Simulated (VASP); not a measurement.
AlGa3N4: relaxation of shape and atoms at fixed volume with PBEsol

The system is AlGa3N4.

```
CELL_PARAMETERS angstrom
5.03692 0.00000 0.00000
0.00000 3.10073 0.00000
-0.00364 0.00000 5.36652
ATOMIC_POSITIONS crystal
Al 0.00075 0.50000 0.66742
Ga 0.49908 0.50000 0.33498
Ga 0.49899 0.00000 0.83146
Ga 0.99981 0.00000 0.16614
N 0.11960 0.50000 0.34009
N 0.11764 0.00000 0.82639
N 0.62036 0.00000 0.16619
N 0.63137 0.50000 0.66734
```

| Property | Result |
| --- | --- |
| Program | VASP 6.6.1 |
| Task | relaxation of shape and atoms at fixed volume |
| Functional | PBEsol |
| Potentials or basis | VASP PAW PBE potentials, release 64 (Al, Ga_d, N) |
| Cutoff | 600 eV |
| k mesh | 6 × 8 × 6 |
| Occupations | gaussian, width 0.02 eV |
| Spin | no spin polarisation |
| Dipole correction | no |
| Further INCAR settings | ALGO = Normal; EDIFF = 1e-06; IBRION = 2; EDIFFG = -0.01; NSW = 50; ISIF = 4 |

```yaml
Energy_gained_by_relaxing: 0.0 meV/atom
Ionic_steps: 3
Pressure_after_relaxing: 13.2 GPa
Largest_force_after_relaxing: 0.006 eV/Å
Band_gap_on_the_k_mesh: 2.81 eV
```

Forces in eV/Å, atoms in the order of the input:
```
Al   0.005  0.000 -0.001
Ga   0.004  0.000  0.000
Ga  -0.003  0.000 -0.002
Ga  -0.003  0.000 -0.001
N   -0.003  0.000 -0.001
N    0.000  0.000  0.001
N   -0.003  0.000 -0.002
N    0.002  0.000  0.006
```

Stress tensor (GPa, compression positive):
```
13.25  0.00  0.00
 0.00 13.16  0.00
 0.00  0.00 13.16
```

Final structure:
```cif
data_structure
_symmetry_space_group_name_H-M 'P 1'
_symmetry_Int_Tables_number 1
_cell_length_a 5.0366
_cell_length_b 3.1009
_cell_length_c 5.3665
_cell_angle_alpha 90.000
_cell_angle_beta 90.041
_cell_angle_gamma 90.000
_cell_volume 83.82
loop_
_atom_site_label
_atom_site_type_symbol
_atom_site_fract_x
_atom_site_fract_y
_atom_site_fract_z
_atom_site_occupancy
Al1 Al 0.00082 0.50000 0.66750 1
Ga1 Ga 0.49903 0.50000 0.33504 1
Ga2 Ga 0.49887 0.00000 0.83140 1
Ga3 Ga 0.99980 0.00000 0.16607 1
N1 N 0.11963 0.50000 0.34003 1
N2 N 0.11767 0.00000 0.82643 1
N3 N 0.62039 0.00000 0.16615 1
N4 N 0.63139 0.50000 0.66737 1
```

Levels at points of the mesh, in eV from the valence-band top:
```
           k point  band 28  band 29  band 30  band 31  band 32  band 33  band 34  band 35
(0.00, 0.00, 0.00)    -0.92    -0.10    -0.03     0.00     2.81     5.02     5.36     5.90
(0.50, 0.00, 0.00)    -0.80    -0.74    -0.38    -0.37     4.60     4.75     4.99     5.35
(0.00, 0.50, 0.00)    -2.26    -2.21    -1.97    -1.94     5.59     5.61     7.39     7.44
(0.50, 0.50, 0.00)    -1.82    -1.59    -1.54    -1.53     5.96     6.12     6.23     6.45
(0.00, 0.00, 0.50)    -0.85    -0.67    -0.63    -0.36     4.96     5.09     6.50     6.76
(0.50, 0.00, 0.50)    -1.71    -1.27    -1.22    -1.17     5.58     5.66     5.76     6.06
(0.00, 0.50, 0.50)    -2.42    -2.32    -1.06    -0.93     5.00     5.30     5.79     5.97
(0.50, 0.50, 0.50)    -1.89    -1.87    -1.77    -1.75     4.50     4.57     4.68     5.04
```

It took 14 min on 1 thread of Oxide Virtual Turin-like Processor (shared host), peak memory 0.42 GiB.

Caveat: the PAW data sets were made with another functional, which shifts forces and pressure a little. A k mesh can miss the band edges.
